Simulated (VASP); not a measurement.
Here is a VASP 6.6.1 calculation.

Contents of POSCAR:

```
AlPt
1.0
    3.0915460000      0.0000000000      0.0000000000
    0.0000000000      3.0915460000      0.0000000000
    0.0000000000      0.0000000000      3.0915460000
Al Pt
1 1
Direct
    0.0000000000      0.0000000000      0.0000000000
    0.5000000000      0.5000000000      0.5000000000
```

INCAR.step1

```
PREC = Accurate
ENCUT = 550
ISMEAR = 0
SIGMA = 0.1
LREAL = F
LASPH = T
NELM = 120
GGA = PE
ALGO = Normal
EDIFF = 1E-5
LWAVE = T
LCHARG = F
GGA_COMPAT = F
IBRION = 2
ISIF = 3
EDIFFG = -0.005
NELMIN = 4
NSW = 100
```

Contents of INCAR.step2:

```
PREC = Accurate
ENCUT = 550
EDIFF = 1E-7
ISMEAR = 0
SIGMA = 0.1
LREAL = F
LASPH = T
NELM = 120
ALGO = Normal
ISIF = 3
LWAVE = F
LCHARG = F
METAGGA = R2SCAN
LMIXTAU = T
IBRION = 2
NSW = 80
EDIFFG = -0.03
ISTART = 1
GGA_COMPAT = F
NELMIN = 4
```

Contents of KPOINTS:

```
regular mesh
0
Gamma
  7 7 7
```

Potentials or basis: VASP PAW PBE potentials, release 64 (Al, Pt).

The run is started by

```console
$ cat potpaw_PBE.64/Al/POTCAR potpaw_PBE.64/Pt/POTCAR > POTCAR
$ cp INCAR.step1 INCAR
$ mpirun -np 1 vasp_std > vasp.out
$ cp INCAR.step2 INCAR
$ mpirun -np 1 vasp_std > vasp.out
```

Question: Estimate the band gap on the k mesh.

Answer: Zero (an odd number of electrons rules out a gap without spin polarisation).

Question: Predict the space group after relaxing (to 0.1 Å).

Answer: Pm-3m (No. 221).

Question: Predict the relaxed cell.

Answer: a = 3.065 Å, b = 3.065 Å, c = 3.065 Å, α = 90.00°, β = 90.00°, γ = 90.00°.

The path:
| step | energy change (eV) | largest force (eV/Å) | pressure (GPa) | volume (Å³) |
| --- | --- | --- | --- | --- |
| 1 | 0.0000 | 0.0000 | -5.14 | 29.55 |
| 2 | 0.0226 | 0.0000 | 9.87 | 27.57 |
| 3 | -0.0128 | 0.0000 | -0.01 | 28.78 |

Caveat: the PAW data sets were made with another functional, which shifts forces and pressure a little; spin-orbit coupling is left out, which moves the levels of the heavy elements.

Run time: the r2SCAN cell relaxation behind this (2 atoms in its input) needed 50 s of wall time on one MPI rank of Intel Xeon 8481C. The host was shared with other jobs.
